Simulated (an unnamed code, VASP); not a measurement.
## TiH4: VASP beside the unnamed code

```xyz
5
Lattice="3.7140 0.0000 0.0000 -1.8570 3.2164 0.0000 0.0000 0.0000 4.3806" Properties=species:S:1:pos:R:3 pbc="T T T"
Ti    0.0000    0.0000    2.1903
H     0.0000    0.0000    3.9243
H     0.0000    0.0000    0.4563
H     0.0000    2.1443    0.0000
H     1.8570    1.0721    0.0000
```

Alike in both runs: task relaxation of cell and atoms; functional PBE; k mesh 6 × 6 × 4; occupations gaussian, width 0.1 eV; no spin polarisation.

|  | VASP | unnamed code |
| --- | --- | --- |
| version | VASP 6.6.1 | unnamed code |
| potentials or method | VASP PAW PBE potentials, release 64 (Ti_sv, H) | scalar-relativistic, plane waves, PAW |
| plane-wave cutoff (eV) | 600 | 420 |
| valence electrons in the cell | 16 | 16 |

```tsv
	VASP	unnamed code	unnamed code less VASP
gap on the k mesh at the Fermi level, each at its own relaxed structure (eV)	none	none	-
relaxed volume (Å³/atom)	6.59	6.64	+0.049
relaxed length of the cell vector where the two differ most in proportion (Å)	2.963	2.975	+0.0119
```

A gap of «none» marks a metal or a gap that the smearing closes.

Noted on VASP's run: the volume moved by over 15 %.

Cost of the runs:

- unnamed code: 9.3 s of wall time on 1 thread of an Arm Neoverse V2, started by `dft run input.yaml --threads 1 --pin off --max-ram 2048MiB --backend cpu --events-out ev --progress --plain --runs-dir out`.

Each run was timed once on a shared host, so it is rough. The unnamed code's time covers its whole relaxation, of 9 steps. The unnamed code was a development build. These times show the scale of the cost.
